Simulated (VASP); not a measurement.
# CdS (F-43m) in VASP: notebook

The runs below take CdS through single point, with LDA.

Program: VASP 6.6.1. These are calculated values, not measurements. Logs are shortened: lines on timing, memory, paths and dates and some standing lists are left out, and cuts for length are marked.

### Step 1. The cell of the first run

It takes space group F-43m (No. 216, cubic). The conventional cell has a = 5.757 Å, b = 5.757 Å, c = 5.757 Å, α = 90.00°, β = 90.00°, γ = 90.00°. Within 3.3 Å of Cd (site symmetry -43m) lie 4 S at 2.49 Å. Within 3.3 Å of S (site symmetry -43m) lie 4 Cd at 2.49 Å.

### Step 2. Single point, LDA

Contents of INCAR:

```
ALGO     = Normal         # electronic algorithm
EDIFF    = 1E-6           # SCF threshold, eV
ENCUT    = 500            # plane-wave cutoff, eV
GGA_COMPAT= F            
ISIF     = 2              # what is computed and relaxed
ISMEAR   = 0              # smearing method
LASPH    = T              # aspherical terms in the spheres
LCHARG   = F              # write CHGCAR
LREAL    = F              # projectors in reciprocal space
LWAVE    = F              # write WAVECAR
NBANDS   = 16             # bands
NELM     = 120            # most SCF steps
PREC     = Accurate       # precision mode
SIGMA    = 0.02           # smearing width, eV
```

Contents of KPOINTS:

```
k-points
0
Gamma
  8 8 8
```

Contents of POSCAR:

```
CdS
1.0
    0.0000000000      2.8785019883      2.8785019883
    2.8785019883      0.0000000000      2.8785019883
    2.8785019883      2.8785019883      0.0000000000
Cd S
1 1
Direct
    0.0000000000      0.0000000000      0.0000000000
    0.7500000000      0.7500000000      0.7500000000
```

Potentials or basis: VASP PAW LDA potentials, release 64 (Cd, S).

Started as:

```sh
> cat potpaw_LDA.64/Cd/POTCAR potpaw_LDA.64/S/POTCAR > POTCAR
> mpirun -np 1 vasp_std > vasp.out
```

OUTCAR:

```text
EDIFF = 1E-6
   ENCUT = 500
   ISIF = 2
   ISMEAR = 0
   LASPH = T
   LREAL = F
   NELM = 120
   PREC = Accurate

 ion  position               nearest neighbor table
   1  0.000  0.000  0.000-   2 2.49   2 2.49   2 2.49   2 2.49
   2  0.750  0.750  0.750-   1 2.49   1 2.49   1 2.49   1 2.49

  LATTYP: Found a face centered cubic cell.
 ALAT       =     5.7570039766

  Lattice vectors:

 A1 = (   0.0000000000,   2.8785019883,   2.8785019883)
 A2 = (   2.8785019883,   0.0000000000,   2.8785019883)
 A3 = (   2.8785019883,   2.8785019883,   0.0000000000)

Analysis of symmetry for initial positions (statically):
=====================================================================
 Subroutine PRICEL returns:
 Original cell was already a primitive cell.

 Routine SETGRP: Setting up the symmetry group for a
 face centered cubic supercell.

 Subroutine GETGRP returns: Found 24 space group operations
 (whereof 24 operations were pure point group operations)
 out of a pool of 48 trial point group operations.

The static configuration has the point symmetry T_d .

Analysis of symmetry for dynamics (positions and initial velocities):
=====================================================================
 Subroutine PRICEL returns:
 Original cell was already a primitive cell.

 Routine SETGRP: Setting up the symmetry group for a
 face centered cubic supercell.

 Subroutine GETGRP returns: Found 24 space group operations
 (whereof 24 operations were pure point group operations)
 out of a pool of 48 trial point group operations.

The dynamic configuration has the point symmetry T_d .

 Subroutine INISYM returns: Found 24 space group operations
 (whereof 24 operations are pure point group operations),
 and found     1 'primitive' translations

----------------------------------------------------------------------------------------

                                     Primitive cell

  volume of cell :      47.7012

  direct lattice vectors                    reciprocal lattice vectors
     0.000000000  2.878501988  2.878501988    -0.173701461  0.173701461  0.173701461
     2.878501988  0.000000000  2.878501988     0.173701461 -0.173701461  0.173701461
     2.878501988  2.878501988  0.000000000     0.173701461  0.173701461 -0.173701461

  length of vectors
     4.070816551  4.070816551  4.070816551     0.300859755  0.300859755  0.300859755

  position of ions in fractional coordinates (direct lattice)
     0.000000000  0.000000000  0.000000000
     0.750000000  0.750000000  0.750000000

  ion indices of the primitive-cell ions
   primitive index   ion index
                 1           1
                 2           2

----------------------------------------------------------------------------------------

 KPOINTS: k-points

Automatic generation of k-mesh.
 Grid dimensions read from file:
 generate k-points for:    8    8    8

 Generating k-lattice:

  Cartesian coordinates                     Fractional coordinates (reciprocal lattice)
    -0.021712683  0.021712683  0.021712683     0.125000000  0.000000000  0.000000000
     0.021712683 -0.021712683  0.021712683     0.000000000  0.125000000  0.000000000
     0.021712683  0.021712683 -0.021712683     0.000000000  0.000000000  0.125000000

  Length of vectors
     0.037607469  0.037607469  0.037607469

  Shift w.r.t. Gamma in fractional coordinates (k-lattice)
     0.000000000  0.000000000  0.000000000

 Subroutine IBZKPT returns following result:
 ===========================================

 Found     29 irreducible k-points:

 Following reciprocal coordinates:
            Coordinates               Weight
  0.000000  0.000000  0.000000      1.000000
  0.125000  0.000000  0.000000      8.000000
  0.250000  0.000000  0.000000      8.000000
  0.375000  0.000000  0.000000      8.000000
  0.500000  0.000000  0.000000      4.000000
  0.125000  0.125000  0.000000      6.000000
[... 16 lines left out ...]
  0.500000  0.250000  0.125000     48.000000
 -0.375000  0.250000  0.125000     24.000000
 [... further k-points ...]
   k-points           NKPTS =     29   k-points in BZ     NKDIM =     29   number of bands    NBANDS=     16
   number of dos      NEDOS =    301   number of ions     NIONS =      2
   total plane-waves  NPLWV =  27000
   dimension x,y,z NGX =    30 NGY =   30 NGZ =   30
   dimension x,y,z NGXF=    60 NGYF=   60 NGZF=   60
   ions per type =               1   1
   NGX,Y,Z   is equivalent  to a cutoff of  12.25, 12.25, 12.25 a.u.
   NGXF,Y,Z  is equivalent  to a cutoff of  24.50, 24.50, 24.50 a.u.
 SYSTEM =  unknown system
   PREC   = accura    normal or accurate (medium, high low for compatibility)
   ISTART =      0    job   : 0-new  1-cont  2-samecut
   ICHARG =      2    charge: 1-file 2-atom 10-const
   ISPIN  =      1    spin polarized calculation?
   LNONCOLLINEAR =      F non collinear calculations
   LSORBIT =      F    spin-orbit coupling
   LASPH  =      T    aspherical Exc in radial PAW
   ENCUT  =  500.0 eV  36.75 Ry    6.06 a.u.   7.42  7.42  7.42*2*pi/ulx,y,z
   NELM   =    120;   NELMIN=  2; NELMDL= -5     # of ELM steps
   EDIFF  = 0.1E-05   stopping-criterion for ELM
   LREAL  =      F    real-space projection
   EDIFFG = 0.1E-04   stopping-criterion for IOM
   NSW    =      0    number of steps for IOM
   IBRION =     -1    ionic relax: 0-MD 1-quasi-New 2-CG
   NFREE  =      0    steps in history (QN), initial steepest desc. (CG)
   ISIF   =      2    stress and relaxation
   ISYM   =      2    0-nonsym 1-usesym 2-fastsym
   POTIM  = 0.5000    time-step for ionic-motion
   TEBEG  =    0.0;   TEEND  =   0.0 temperature during run
   PSTRESS=    0.0 pullay stress
   NELECT =      18.0000    total number of electrons
   NUPDOWN=      -1.0000    fix difference up-down
   EMIN   =  10.00;   EMAX   =-10.00  energy-range for DOS
   EFERMI =   0.00;   METHOD = LEGACY
   ISMEAR =     0;   SIGMA  =   0.02  broadening in eV -4-tet -1-fermi 0-gaus
   EFERMI_NEDOS =   21; number of points for ismear=-14 and -15
   IALGO  =     38    algorithm
   IMIX   =      4    mixing-type and parameters
     AMIX     =   0.40;   BMIX     =  1.00
     AMIX_MAG =   1.60;   BMIX_MAG =  1.00
  volume/ion in A,a.u.               =      23.85       160.95
  Fermi-wavevector in a.u.,A,eV,Ry     =   1.183012  2.235568 19.041589  1.399517
  Thomas-Fermi vector in A             =   2.319255
   LORBIT       =      0    0 simple, 1 ext, 2 COOP (PROOUT), +10 PAW based schemes
   GGA     = CA    functional components
   LHFCALC =     F    Hartree Fock is set to
   AEXX    =    0.0000 exact exchange contribution
   IVDW    =     0    specifies the selected vdW correction
   LEPSILON=     F    determine dielectric tensor
   LRPA    =     F    only Hartree local field effects (RPA)
 non-spin polarized calculation
 Gauss-broadening in eV      SIGMA  =   0.02
  energy-cutoff  :      500.00
  volume of cell :       47.70
 maximum number of plane-waves:      1243
 NGX is ok and might be reduce to    30

 number of electron      18.0000008 magnetization

 Free energy of the ion-electron system (eV)
  ---------------------------------------------------
  ext. energy  EPLUGINS =         0.00000000
  ---------------------------------------------------
  free energy    TOTEN  =        -7.40664557 eV

  energy without entropy =       -7.40664557  energy(sigma->0) =       -7.40664557

 E-fermi :   1.5861     XC(G=0):  -9.7659

 val. band max:        1.4810470993   @ k =   0.0000   0.0000   0.0000
 cond. band min:       2.4578223459   @ k =   0.0000   0.0000   0.0000
 fundamental gap:      0.9767752466
 Fermi energy:         1.5861436633

 k-point     1 :       0.0000    0.0000    0.0000
  band No.  band energies     occupation
      1     -11.1280      2.00000
      2      -6.4559      2.00000
      3      -6.4559      2.00000
      4      -6.4559      2.00000
      5      -5.9156      2.00000
      6      -5.9156      2.00000
[... 8 lines left out ...]
     15      12.9841      0.00000
     16      12.9841      0.00000

 k-point     2 :       0.1250    0.0000    0.0000
  band No.  band energies     occupation
      1     -11.0578      2.00000
      2      -6.4307      2.00000
      3      -6.4307      2.00000
      4      -6.4028      2.00000
      5      -5.9170      2.00000
      6      -5.9170      2.00000
[... 8 lines left out ...]
     15      12.3105      0.00000
     16      13.3133      0.00000

 k-point     3 :       0.2500    0.0000    0.0000
  band No.  band energies     occupation
      1     -10.8871      2.00000
      2      -6.3764      2.00000
      3      -6.3763      2.00000
      4      -6.2026      2.00000
      5      -5.9114      2.00000
      6      -5.9114      2.00000
[... 8 lines left out ...]
     15      12.0539      0.00000
     16      12.5902      0.00000

 k-point     4 :       0.3750    0.0000    0.0000
  band No.  band energies     occupation
      1     -10.7162      2.00000
      2      -6.3348      2.00000
      3      -6.3348      2.00000
      4      -5.8886      2.00000
      5      -5.8886      2.00000
      6      -5.8072      2.00000
[... 8 lines left out ...]
     15      12.9491      0.00000
     16      12.9491      0.00000
[... 324 lines left out ...]
 k-point    22 :       0.3750    0.2500    0.1250
  band No.  band energies     occupation
      1     -10.7617      2.00000
      2      -6.3209      2.00000
      3      -6.2903      2.00000
      4      -6.1264      2.00000
      5      -5.9133      2.00000
      6      -5.8505      2.00000
[... 8 lines left out ...]
     15      13.4914      0.00000
     16      15.2878      0.00000

 k-point    23 :       0.5000    0.2500    0.1250
  band No.  band energies     occupation
      1     -10.6276      2.00000
      2      -6.2812      2.00000
      3      -6.2502      2.00000
      4      -5.9997      2.00000
      5      -5.8788      2.00000
      6      -5.6068      2.00000
[... 8 lines left out ...]
     15      14.2909      0.00000
     16      14.5899      0.00000

 k-point    24 :      -0.3750    0.2500    0.1250
  band No.  band energies     occupation
      1     -10.5730      2.00000
      2      -6.2768      2.00000
      3      -6.2306      2.00000
      4      -5.9499      2.00000
      5      -5.8864      2.00000
      6      -5.3633      2.00000
[... 8 lines left out ...]
     15      13.7093      0.00000
     16      14.6885      0.00000

 [... further k-points ...]
[... 5 lines left out ...]
  --------------------------------------------------------------------------------------
  -------------------------------------------------------------------------------------
  Total        0.1584683      0.1584683      0.1584683      0.0000000      0.0000000     -0.0000000
  in kB        5.3225939      5.3225939      5.3225939      0.0000000      0.0000000     -0.0000000
  external PRESSURE =       5.3225939 kB  Pullay stress =       0.0000000 kB

 VOLUME and BASIS-vectors are now :
 -----------------------------------------------------------------------------
  energy-cutoff  :      500.00
  volume of cell :       47.70
      direct lattice vectors                 reciprocal lattice vectors
     0.000000000  2.878501988  2.878501988    -0.173701461  0.173701461  0.173701461
     2.878501988  0.000000000  2.878501988     0.173701461 -0.173701461  0.173701461
     2.878501988  2.878501988  0.000000000     0.173701461  0.173701461 -0.173701461

 POSITION                                       TOTAL-FORCE (eV/Angst)
 -----------------------------------------------------------------------------------
      0.00000      0.00000      0.00000        -0.000000     -0.000000     -0.000000
      4.31775      4.31775      4.31775         0.000000      0.000000      0.000000
 -----------------------------------------------------------------------------------
    total drift:                                0.000000      0.000000      0.000000

  FREE ENERGIE OF THE ION-ELECTRON SYSTEM (eV)
  ---------------------------------------------------
  free  energy   TOTEN  =        -7.4066455671 eV

  energy  without entropy=       -7.4066455671  energy(sigma->0) =       -7.40664557
```

Wall time 24 s (1 thread of Intel Xeon 8481C, shared host); peak memory 0.16 GiB.

What came out:

```
Free energy            : -7.4066 eV
Pressure               : 0.5 GPa
Band gap on the k mesh : 0.98 eV
```

### Step 3. Single point, LDA

Contents of INCAR:

```
SYSTEM = CdS
  PREC = Accurate
  ENCUT = 500
  EDIFF = 1E-6
  ISMEAR = 0
  SIGMA = 0.02
  LREAL = .FALSE.
  LASPH = .TRUE.
  NELM = 120
  ALGO = Normal
  ISIF = 2
  LWAVE = .FALSE.
  LCHARG = .FALSE.
  NBANDS = 16
  GGA_COMPAT = .FALSE.
```

Contents of KPOINTS:

```
Automatic mesh
0
G
  8 8 8
  0 0 0
```

POSCAR is that of step 2.

Potentials or basis: VASP PAW LDA potentials, release 64 (Cd, S).

Started as:

```sh
> cat potpaw_LDA.64/Cd/POTCAR potpaw_LDA.64/S/POTCAR > POTCAR
> mpirun -np 1 vasp_std > vasp.out
```

Run time: 17 s. Hardware: 1 thread of Intel Xeon 8481C, shared host; peak memory 0.16 GiB.

Results (log left out):

```yaml
Free_energy: -7.4066 eV
Pressure: 0.5 GPa
Band_gap_on_the_k_mesh: 0.98 eV
```

Levels at points of the mesh, in eV from the valence-band top:
```tsv
k point	band 5	band 6	band 7	band 8	band 9	band 10	band 11	band 12	band 13	band 14
(0.00, 0.00, 0.00)	-7.40	-7.40	0.00	0.00	0.00	0.98	6.35	6.35	6.35	11.29
(0.50, 0.00, 0.00)	-7.35	-6.98	-4.77	-0.83	-0.83	2.84	6.84	6.84	7.34	10.89
(0.50, 0.50, 0.00)	-7.30	-6.91	-4.23	-2.07	-2.07	3.24	4.21	9.13	10.78	10.78
```
